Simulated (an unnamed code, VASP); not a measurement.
## One calculation of GaSb, two programs

The input INCAR:

```
PREC = Accurate
ENCUT = 520
EDIFF = 1E-6
ISMEAR = 0
SIGMA = 0.02
LREAL = F
LASPH = T
NELM = 80
ALGO = Normal
ISIF = 2
LWAVE = F
LCHARG = F
GGA = PS
NBANDS = 16
```

The input KPOINTS:

```
regular mesh
0
Gamma
  3 3 3
```

The input POSCAR:

```
GaSb
1.0
   -0.0043472213      3.0736357166      3.0776624054
    3.0865671975      0.0152353079      3.0580798763
    3.0738660993      3.0413520892      0.0279364061
Ga Sb
1 1
Direct
    0.9983700000      0.0019500000      0.9969700000
    0.2385500000      0.2593200000      0.2509600000
```

Input for the unnamed code:

```yaml
crystal:
  lattice:
    - [-0.0043472213111542144, 3.0736357165705166, 3.0776624054347654]
    - [3.0865671974753557, 0.015235307866971337, 3.05807987625664]
    - [3.07386609926673, 3.0413520891837655, 0.027936406075597015]
  atoms:
    - { symbol: Ga, position: [0.99837, 0.00195, 0.99697] }
    - { symbol: Sb, position: [0.23855, 0.25932, 0.25096] }
basis:
  ecutwfc: 540.0
  xc_grid: 2
kpoints:
  mp_grid:
    grid: [3, 3, 3]
hamiltonian:
  xc: pbesol
scf:
  convergence:
    dr2_threshold: 1.0e-09
  occupations:
    method: gaussian
    width: 0.02
output:
  forces: true
  stress: true
```

Alike in both runs: task single point; functional PBEsol; k mesh 3 × 3 × 3; occupations gaussian, width 0.02 eV; no spin polarisation.

|  | VASP | unnamed code |
| --- | --- | --- |
| version | VASP 6.6.1 | unnamed code |
| potentials or method | VASP PAW PBE potentials, release 64 (Ga_d, Sb), cutoff 520 eV | plane waves, PAW |
| valence electrons in the cell | 18 | 28 |

The unnamed code gave:

* pressure (GPa): 2.1
* traceless stress, the component that is largest in VASP (GPa): -1.57
* rms of the force components (eV/Å): 0.123

**Question.** What did VASP give for the same quantities?

**Answer.** Pressure (GPa): 2.2; traceless stress, the component that is largest in VASP (GPa): -1.58; rms of the force components (eV/Å): 0.125.

VASP's potentials were made for PBE, not for PBEsol. Atom by atom the forces differ by 0.002 eV/Å (rms over components). VASP's potentials hold 18 valence electrons a cell and the unnamed code's 28, so a difference there can come from the potentials and not from the codes. The unnamed code's warnings: stress scf threshold loose.

The k mesh is coarse, so the values compare programs but aren't converged. Spin-orbit coupling is off throughout.
